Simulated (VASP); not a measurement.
Set up this calculation in VASP 6.6.1, as the native input.

```yaml
Task: single point
Functional: PBEsol
Potentials_or_basis: VASP PAW PBE potentials, release 64 (Sn_d, Co)
Cutoff: 520 eV
k_mesh: 10 × 10 × 10
Occupations: gaussian, width 0.1 eV
Spin: no spin polarisation
Dipole_correction: no
Further_INCAR_settings: ALGO = Fast; EDIFF = 1e-06; NBANDS = 34
```

The structure of CoSn3 lies in POSCAR:

```
CoSn3
1.0
    4.6471077838      0.0000000000      0.0000000000
    0.0000000000      4.6471077838      0.0000000000
    0.0000000000      0.0000000000      4.6471077838
Sn Co
3 1
Direct
    0.0000000000      0.5000000000      0.5000000000
    0.5000000000      0.0000000000      0.5000000000
    0.5000000000      0.5000000000      0.0000000000
    0.0000000000      0.0000000000      0.0000000000
```

One way to write it, as run:

INCAR

```
SYSTEM = CoSn3
PREC = Accurate ; ENCUT = 520
EDIFF = 1E-6 ; ISMEAR = 0
SIGMA = 0.1 ; LREAL = .FALSE.
LASPH = .TRUE. ; NELM = 100
ALGO = Fast ; ISIF = 2
LWAVE = .FALSE. ; LCHARG = .FALSE.
GGA = PS ; NBANDS = 34
```

KPOINTS

```
regular mesh
0
G
  10 10 10
  0 0 0
```

Potentials or basis: VASP PAW PBE potentials, release 64 (Sn_d, Co).

Launch:

```sh
$ cat potpaw_PBE.64/Sn_d/POTCAR potpaw_PBE.64/Co/POTCAR > POTCAR
$ mpirun -np 1 vasp_std > vasp.out
```

It gave:

| Item | Value |
| --- | --- |
| Pressure | -9.1 GPa |
| Band gap on the k mesh | zero (an odd number of electrons rules out a gap without spin polarisation) |

Caveat: the cell stands under tension; the PAW data sets were made with another functional, which shifts forces and pressure a little; spin-orbit coupling is left out, which moves the levels of the heavy elements; the run has no spin polarisation.

Wall time 120 s on 1 thread of AMD EPYC 9R45 96-Core Processor (Zen 5) (shared host), peak memory 0.28 GiB.
